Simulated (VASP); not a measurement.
## ZrSe2: single point with HSE06

The system is ZrSe2, a slab with vacuum.

```
CELL_PARAMETERS angstrom
3.84941 0.00000 0.00000
-1.92470 3.33368 0.00000
0.00000 0.00000 30.81404
ATOMIC_POSITIONS crystal
Zr 0.00000 0.00000 0.29207
Se 0.33333 0.66667 0.34214
Se 0.66667 0.33333 0.24201
```

This cell differs from its parent crystal: strain +1.0%.

* Program: VASP 6.6.1
* Task: single point
* Functional: HSE06
* Potentials or basis: VASP PAW PBE potentials, release 64 (Zr_sv, Se)
* Cutoff: 400 eV
* k mesh: 6 × 6 × 1
* Occupations: gaussian, width 0.01 eV
* Spin: no spin polarisation

The largest force is 0.087 eV/Å. The band gap on the k mesh is 1.40 eV (least direct gap 1.94 eV).

Forces in eV/Å, atoms in the order of the input:
```
Zr   0.000  0.000  0.000
Se   0.000  0.000 -0.087
Se   0.000  0.000  0.087
```

Levels at points of the mesh, in eV from the valence-band top:
```
           k point  band 10  band 11  band 12  band 13  band 14  band 15
(0.00, 0.00, 0.00)    -0.97     0.00     0.00     1.94     1.94     2.78
(0.50, 0.00, 0.00)    -2.54    -1.49    -1.21     1.40     3.51     3.83
```

It took 49 min on 1 thread of Intel(R) Xeon(R) Platinum 8488C (Sapphire Rapids), on a shared host, peak memory 0.56 GiB.

Caveat: the cell differs from its parent crystal (strain +1.0%); the PAW data sets were made with another functional, which shifts forces and pressure a little.
